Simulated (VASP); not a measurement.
# Co (P6/mmm) in VASP: a series of runs, part 3 of 3

VASP 6.6.1. Earlier steps stand in the parts before.

### 6 Single point, revPBE, collinear spin, ferromagnetic start

This run uses another cell than the first one, of 11.28 Å³/atom.

INCAR

```
SYSTEM = Co
PREC = Accurate ; ENCUT = 600
EDIFF = 1E-6 ; ISMEAR = -1
SIGMA = 0.05 ; LREAL = .FALSE.
LASPH = .TRUE. ; NELM = 200
ALGO = Normal ; ISIF = 2
LWAVE = .FALSE. ; LCHARG = .FALSE.
ISPIN = 2 ; MAGMOM = 1.7 1.7 1.7
LORBIT = 11 ; LMAXMIX = 4
GGA = RE ; NBANDS = 24
GGA_COMPAT = .FALSE.
```

KPOINTS

```
Automatic mesh
0
G
  9 9 13
  0 0 0
```

POSCAR

```
Co
1.0
    3.9893142047      0.0000000000      0.0000000000
   -1.9946571024      3.4548474449      0.0000000000
    0.0000000000      0.0000000000      2.4542400291
Co
3
Direct
    1.0000000000      1.0000000000      0.0000000000
    0.3333333333      0.6666666667      0.5000000000
    0.6666666667      0.3333333333      0.5000000000
```

Potentials or basis: VASP PAW PBE potentials, release 64 (Co).

The run is started by

```bash
cat potpaw_PBE.64/Co/POTCAR > POTCAR
mpirun -np 1 vasp_std > vasp.out
```

OUTCAR:

```text
SYSTEM = Co
   PREC = Accurate
   ENCUT = 600
   EDIFF = 1E-6
   ISMEAR = -1
   LREAL = .FALSE.
   LASPH = .TRUE.
   NELM = 200
   ISIF = 2
   ISPIN = 2
   LORBIT = 11
   GGA = RE

 ion  position               nearest neighbor table
   1  0.000  0.000  0.000-   2 2.61   3 2.61   2 2.61   3 2.61   2 2.61   2 2.61   3 2.61   3 2.61
                             3 2.61   3 2.61   2 2.61   2 2.61
   2  0.333  0.667  0.500-   3 2.30   3 2.30   3 2.30   1 2.61   1 2.61   1 2.61   1 2.61   1 2.61
                             1 2.61
   3  0.667  0.333  0.500-   2 2.30   2 2.30   2 2.30   1 2.61   1 2.61   1 2.61   1 2.61   1 2.61
                             1 2.61

  LATTYP: Found a hexagonal cell.
 ALAT       =     3.9893142047
 C/A-ratio  =     0.6152034919

  Lattice vectors:

 A1 = (   3.9893142047,   0.0000000000,   0.0000000000)
 A2 = (  -1.9946571024,   3.4548474449,   0.0000000000)
 A3 = (   0.0000000000,   0.0000000000,   2.4542400291)

Analysis of symmetry for initial positions (statically):
=====================================================================
 Subroutine PRICEL returns:
 Original cell was already a primitive cell.

 Routine SETGRP: Setting up the symmetry group for a
 hexagonal supercell.

 Subroutine GETGRP returns: Found 24 space group operations
 (whereof 24 operations were pure point group operations)
 out of a pool of 24 trial point group operations.

The static configuration has the point symmetry D_6h.

Analysis of symmetry for dynamics (positions and initial velocities):
=====================================================================
 Subroutine PRICEL returns:
 Original cell was already a primitive cell.

 Routine SETGRP: Setting up the symmetry group for a
 hexagonal supercell.

 Subroutine GETGRP returns: Found 24 space group operations
 (whereof 24 operations were pure point group operations)
 out of a pool of 24 trial point group operations.

The dynamic configuration has the point symmetry D_6h.

Analysis of structural, dynamic, and magnetic symmetry:
[... 154 lines left out ...]
  ---------------------------------------------------
  ext. energy  EPLUGINS =         0.00000000
  ---------------------------------------------------
  free energy    TOTEN  =       -19.65959232 eV

  energy without entropy =      -19.64521993  energy(sigma->0) =      -19.65240612

 E-fermi :   9.9268     XC(G=0): -13.0886

 val. band max:        9.9192474760   @ k =   0.3333   0.2222   0.0000
 cond. band min:       9.9300508140   @ k =   0.3333  -0.0000   0.0769
 fundamental gap:      0.0108033380
 Fermi energy:         9.9267766319

 spin component 1

 k-point     1 :       0.0000    0.0000    0.0000
  band No.  band energies     occupation
      1       1.1672      1.00000
      2       5.3249      1.00000
      3       6.5189      1.00000
      4       6.5189      1.00000
      5       6.5653      1.00000
      6       6.5653      1.00000
[... 637 lines left out ...]
     23      28.8092      0.00000
     24      28.8356      0.00000

 [... further k-points ...]

 spin component 2

 k-point     1 :       0.0000    0.0000    0.0000
  band No.  band energies     occupation
      1       1.1356      1.00000
      2       6.5333      1.00000
      3       7.6904      1.00000
      4       7.6904      1.00000
      5       7.7289      1.00000
      6       7.7289      1.00000
[... 637 lines left out ...]
     23      28.9814      0.00000
     24      29.0704      0.00000

 [... further k-points ...]
[... 5 lines left out ...]
  --------------------------------------------------------------------------------------
  -------------------------------------------------------------------------------------
  Total       -0.1136054     -0.1136054     -0.1076056      0.0000000     -0.0000000      0.0000000
  in kB       -5.3810284     -5.3810284     -5.0968422      0.0000000     -0.0000000      0.0000000
  external PRESSURE =      -5.2862997 kB  Pullay stress =       0.0000000 kB

 VOLUME and BASIS-vectors are now :
 -----------------------------------------------------------------------------
  energy-cutoff  :      600.00
  volume of cell :       33.83
      direct lattice vectors                 reciprocal lattice vectors
     3.989314205  0.000000000  0.000000000     0.250669651  0.144724191  0.000000000
    -1.994657102  3.454847445  0.000000000     0.000000000  0.289448381  0.000000000
     0.000000000  0.000000000  2.454240029     0.000000000  0.000000000  0.407458108

 POSITION                                       TOTAL-FORCE (eV/Angst)
 -----------------------------------------------------------------------------------
      0.00000      0.00000      0.00000         0.000000      0.000000      0.000000
     -0.00000      2.30323      1.22712        -0.000000      0.000000     -0.000000
      1.99466      1.15162      1.22712         0.000000      0.000000      0.000000
 -----------------------------------------------------------------------------------
    total drift:                               -0.000000      0.000000      0.000000

  FREE ENERGIE OF THE ION-ELECTRON SYSTEM (eV)
  ---------------------------------------------------
  free  energy   TOTEN  =       -19.6595923184 eV

  energy  without entropy=      -19.6452199282  energy(sigma->0) =      -19.65240612

 total charge

# of ion       s       p       d       tot
------------------------------------------
    1        0.456   0.474   7.230   8.160
    2        0.491   0.503   7.256   8.250
    3        0.491   0.503   7.256   8.250
--------------------------------------------------
tot          1.437   1.480  21.743  24.660

 magnetization (x)

# of ion       s       p       d       tot
------------------------------------------
    1       -0.009  -0.055   1.717   1.653
    2       -0.011  -0.050   1.777   1.716
    3       -0.011  -0.050   1.777   1.716
--------------------------------------------------
tot         -0.031  -0.155   5.272   5.085
```

OSZICAR:

```text
N       E                     dE             d eps       ncg     rms          rms(c)
DAV:   1     0.165328788325E+03    0.16533E+03   -0.12614E+04  8288   0.163E+03
DAV:   2    -0.141586903717E+02   -0.17949E+03   -0.16734E+03  8120   0.289E+02
DAV:   3    -0.223352835870E+02   -0.81766E+01   -0.78640E+01  9232   0.845E+01
DAV:   4    -0.224713671829E+02   -0.13608E+00   -0.13600E+00 11312   0.910E+00
DAV:   5    -0.224741568885E+02   -0.27897E-02   -0.27896E-02 10296   0.118E+00    0.173E+01
DAV:   6    -0.204728051627E+02    0.20014E+01   -0.18349E+01  9192   0.704E+01    0.124E+01
DAV:   7    -0.242960952476E+02   -0.38233E+01   -0.25731E+01  9664   0.925E+01    0.354E+01
DAV:   8    -0.196452489365E+02    0.46508E+01   -0.24353E+01  9704   0.456E+01    0.496E+00
DAV:   9    -0.196595131366E+02   -0.14264E-01   -0.40991E-01  9176   0.750E+00    0.272E+00
DAV:  10    -0.196584670053E+02    0.10461E-02   -0.75528E-02 12280   0.267E+00    0.108E+00
DAV:  11    -0.196633634690E+02   -0.48965E-02   -0.33161E-02 12960   0.196E+00    0.974E-01
DAV:  12    -0.196598544729E+02    0.35090E-02   -0.37017E-03 12680   0.163E+00    0.575E-01
DAV:  13    -0.196591534424E+02    0.70103E-03   -0.47737E-03 11952   0.672E-01    0.258E-01
DAV:  14    -0.196594660953E+02   -0.31265E-03   -0.41543E-04 11560   0.324E-01    0.149E-01
DAV:  15    -0.196595894918E+02   -0.12340E-03   -0.28798E-04 12408   0.280E-01    0.134E-02
DAV:  16    -0.196595929737E+02   -0.34819E-05   -0.33623E-05  9856   0.485E-02    0.815E-03
DAV:  17    -0.196595923184E+02    0.65535E-06   -0.75371E-07  5640   0.174E-02
   1 F= -.19659592E+02 E0= -.19652406E+02  d E =-.143724E-01  mag=     5.0054
```

Run time: 2.9 min. Hardware: 1 thread of Oxide Virtual Turin-like, shared host; peak memory 0.21 GiB.

What came out:

| Item | Value |
| --- | --- |
| Free energy | -19.6596 eV |
| Pressure | -0.5 GPa |
| Band gap on the k mesh | zero (filled and empty bands overlap) |
| Net moment | 5.00 μB per cell |
| Site moments | Co +1.65, +1.72 (each value once) μB |
| Valence electrons inside the program's atomic spheres | Co 8.16, 8.25 (each value once) |

Caveat: the PAW data sets were made with another functional, which shifts forces and pressure a little.

### 7 Overview

| spin | cell | k mesh | smearing | gap on the mesh (eV) | pressure (GPa) |
| --- | --- | --- | --- | --- | --- |
| off | a = 3.768, b = 3.768, c = 2.310 Å, angles 90.0, 90.0, 120.0°, 3 atoms | 10 × 10 × 15 | fermi-dirac 0.1 eV | none | 37.3 |
| off | a = 3.824, b = 3.824, c = 2.345 Å, angles 90.0, 90.0, 120.0°, 3 atoms | 10 × 10 × 15 | fermi-dirac 0.1 eV | none | 21.7 |
| off | a = 3.879, b = 3.879, c = 2.378 Å, angles 90.0, 90.0, 120.0°, 3 atoms | 10 × 10 × 15 | fermi-dirac 0.1 eV | none | 9.3 |
| off | a = 3.932, b = 3.932, c = 2.411 Å, angles 90.0, 90.0, 120.0°, 3 atoms | 10 × 10 × 15 | fermi-dirac 0.1 eV | none | -0.5 |
| collinear, ferromagnetic start | a = 3.989, b = 3.989, c = 2.454 Å, angles 90.0, 90.0, 120.0°, 3 atoms | 9 × 9 × 13 | fermi-dirac 0.05 eV | none | -0.5 |

Alike in all rows: task single point; level revPBE; potentials or basis VASP PAW PBE potentials, release 64 (Co); cutoff (eV) 600.

Caveats: the PAW data sets were made with another functional, which shifts forces and pressure a little; the cell stands under pressure (at least some runs).

Absolute energies hang on the potentials; compare differences alone.
